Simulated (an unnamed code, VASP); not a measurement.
## Al31ZnHO48: VASP beside the unnamed code

```
CELL_PARAMETERS angstrom
4.80788 2.77583 8.74841
-4.80788 2.77583 8.74841
0.00000 -5.55167 8.74841
ATOMIC_POSITIONS crystal
Al 0.32580 0.32853 0.32810
Al 0.07486 0.07534 0.07376
Al 0.17397 0.17584 0.18063
Al 0.33217 0.31589 0.84057
Al 0.42620 0.43003 0.93083
Al 0.07408 0.07496 0.57470
Al 0.17648 0.17315 0.67519
Al 0.32270 0.82609 0.32453
Al 0.42561 0.92950 0.42549
Al 0.07248 0.57510 0.07709
Al 0.17397 0.67901 0.17619
Al 0.32266 0.82588 0.82572
Al 0.42682 0.92673 0.92662
Al 0.06160 0.58904 0.56264
Al 0.16907 0.67903 0.68352
Al 0.82525 0.32515 0.32499
Al 0.92650 0.42664 0.42789
Al 0.57472 0.07522 0.07644
Al 0.67578 0.17905 0.17567
Al 0.82274 0.32568 0.82534
Al 0.92462 0.42868 0.92874
Al 0.57146 0.07814 0.57385
Al 0.67984 0.17468 0.67598
Al 0.82049 0.82705 0.32427
Al 0.92232 0.93233 0.42541
Al 0.57245 0.57593 0.07468
Al 0.67443 0.67964 0.17616
Al 0.82239 0.82536 0.82531
Al 0.92517 0.92788 0.92706
Al 0.57241 0.57417 0.57511
Al 0.67167 0.67887 0.67789
Zn 0.44061 0.43271 0.42189
O 0.22115 0.02642 0.37782
O 0.47140 0.12713 0.27889
O 0.02765 0.37570 0.22375
O 0.37398 0.22182 0.03515
O 0.12538 0.27811 0.47271
O 0.27550 0.47456 0.12721
O 0.22064 0.03023 0.87545
O 0.47214 0.12498 0.78211
O 0.03619 0.37848 0.71817
O 0.37323 0.21322 0.53256
O 0.12581 0.28020 0.97335
O 0.27299 0.45362 0.64780
O 0.20947 0.53392 0.37569
O 0.47431 0.64298 0.26334
O 0.02652 0.87790 0.22281
O 0.37377 0.72460 0.02756
O 0.12432 0.77517 0.47449
O 0.27746 0.97488 0.12510
O 0.22194 0.52900 0.87823
O 0.47121 0.62667 0.77946
O 0.02640 0.87716 0.72393
O 0.37181 0.71506 0.53196
O 0.12341 0.78062 0.97293
O 0.27624 0.96856 0.62728
O 0.72098 0.03141 0.37431
O 0.97340 0.12612 0.27858
O 0.52972 0.37803 0.21006
O 0.87682 0.22465 0.02617
O 0.64070 0.26415 0.47723
O 0.77761 0.47266 0.12670
O 0.72178 0.02946 0.87682
O 0.97179 0.12728 0.77959
O 0.52849 0.37425 0.72540
O 0.87753 0.22247 0.53050
O 0.62608 0.27897 0.97052
O 0.77879 0.47353 0.62608
O 0.72001 0.52848 0.37694
O 0.96684 0.62836 0.27864
O 0.52818 0.87821 0.22400
O 0.87465 0.72278 0.02882
O 0.62164 0.77926 0.47345
O 0.77827 0.97441 0.12498
O 0.72399 0.52989 0.87325
O 0.97171 0.62675 0.77773
O 0.52673 0.87714 0.72239
O 0.86669 0.72894 0.52731
O 0.62700 0.78083 0.96797
O 0.78091 0.96828 0.62751
H 0.21390 0.37954 0.68923
```

Alike in both runs: functional PBE; k mesh 1 × 1 × 1; no spin polarisation.

The unnamed code relaxed the structure, and its values are those at the end. VASP's run is a single point on that final structure, the one shown.

|  | VASP | unnamed code |
| --- | --- | --- |
| version | VASP 6.6.1 | unnamed code |
| potentials or method | VASP PAW PBE potentials, release 64 (Al, Zn, O, H) | plane-wave PAW DFT |
| plane-wave cutoff (eV) | 520 | 420 |
| occupations | gaussian, width 0.01 eV | fixed |
| valence electrons in the cell | 394 | 394 |

The unnamed code gave:

* gap on the k mesh at the Fermi level (eV): 5.21
* rms of the force components (eV/Å): 0.003

Which values does VASP return?

gap on the k mesh at the Fermi level (eV): 5.20; rms of the force components (eV/Å): 0.012.

Cost of the runs:

- unnamed code: 37 s of wall time on 8 threads of an Arm Neoverse V2, started by `dft run input.yaml --threads 8 --pin off --max-ram 19783MiB --backend cpu --events-out ev --progress --plain --runs-dir out`.

Each time is that of a single run on a shared host, so it is rough. The unnamed code's time covers its whole relaxation, of 16 steps. The unnamed code was a development build.
